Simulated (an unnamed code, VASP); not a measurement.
**Pd: VASP beside the unnamed code**

```xyz
3
Lattice="4.6655 0.0000 0.0000 -2.3328 4.0405 0.0000 0.0000 0.0000 2.7697" Properties=species:S:1:pos:R:3 pbc="T T T"
Pd   -2.3328    4.0405    2.7697
Pd    0.0000    2.6936    1.3848
Pd    2.3328    1.3468    1.3848
```

Alike in both runs: task single point; functional BLYP; k mesh 9 × 9 × 13; occupations fermi-dirac, width 0.1 eV; no spin polarisation.

```csv
,VASP,unnamed code
version,VASP 6.6.1,unnamed code
potentials or method,"VASP PAW PBE potentials, release 64 (Pd)","plane waves (420 eV) with PAW, scalar-relativistic"
plane-wave cutoff (eV),520,420
valence electrons in the cell,30,54
```

VASP gave:

```
pressure (GPa)                                                : -4.1
traceless stress, the component that is largest in VASP (GPa) : 0.07
```

Task: Estimate the unnamed code's values.

Result: Pressure (GPa): -4.3; traceless stress, the component that is largest in VASP (GPa): 0.02.

VASP's potentials were made for PBE, not for BLYP. The functional is the same, so the differences come from potentials, cutoffs and numerics. VASP's potentials hold 30 valence electrons a cell and the unnamed code's 54, so a difference there can come from the potentials and not from the codes.
